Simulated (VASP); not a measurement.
## K: relaxation of volume and atoms at fixed shape with r2SCAN

Crystal: K.

```
K
1.0
    -2.61250    2.61250    2.61250
     2.61250   -2.61250    2.61250
     2.61250    2.61250   -2.61250
K
1
Cartesian
  0.0000 0.0000 0.0000
```

```yaml
Program: VASP 6.6.1
Task: relaxation of volume and atoms at fixed shape
Functional: r2SCAN
Potentials_or_basis: VASP PAW PBE potentials, release 64 (K_sv)
Cutoff: 550 eV
k_mesh: 7 × 7 × 7
Occupations: fermi-dirac, width 0.02 eV
Spin: no spin polarisation
Dipole_correction: no
Further_INCAR_settings: ALGO = Normal; EDIFF = 1e-07; IBRION = 2; EDIFFG = -0.03; NSW = 80; ISIF = 8
```

The relaxed volume is 76.02 Å³/atom. The relaxed cell is a = 4.622 Å, b = 4.622 Å, c = 4.622 Å, α = 109.47°, β = 109.47°, γ = 109.47° and the space group after relaxing (to 0.1 Å) is Im-3m (No. 229). The energy gained by relaxing is 3.4 meV/atom. The ionic steps are 3 and the pressure after relaxing is 0.0 GPa. The band gap on the k mesh is zero (an odd number of electrons rules out a gap without spin polarisation).

Step by step:
```tsv
step	energy change (eV)	largest force (eV/Å)	pressure (GPa)	volume (Å³)
1	0.0000	0.0000	0.25	71.32
2	-0.0016	0.0000	0.18	72.48
3	-0.0034	0.0000	-0.03	76.02
```

Final structure:
```
CELL_PARAMETERS angstrom
-2.66861 2.66861 2.66861
2.66861 -2.66861 2.66861
2.66861 2.66861 -2.66861
ATOMIC_POSITIONS crystal
K 0.00000 0.00000 0.00000
```

Levels at points of the mesh, in eV from the Fermi level:
```
           k point  band 3  band 4  band 5  band 6  band 7  band 8
(0.00, 0.00, 0.00)  -16.30  -16.30   -2.20    4.77    4.77    4.77
```

Run time: 5.9 min on 1 thread of Intel Xeon 8481C (shared host), peak memory 0.22 GiB.

Caveat: the PAW data sets were made with another functional, which shifts forces and pressure a little. Zero-point motion and thermal expansion aren't in these numbers.
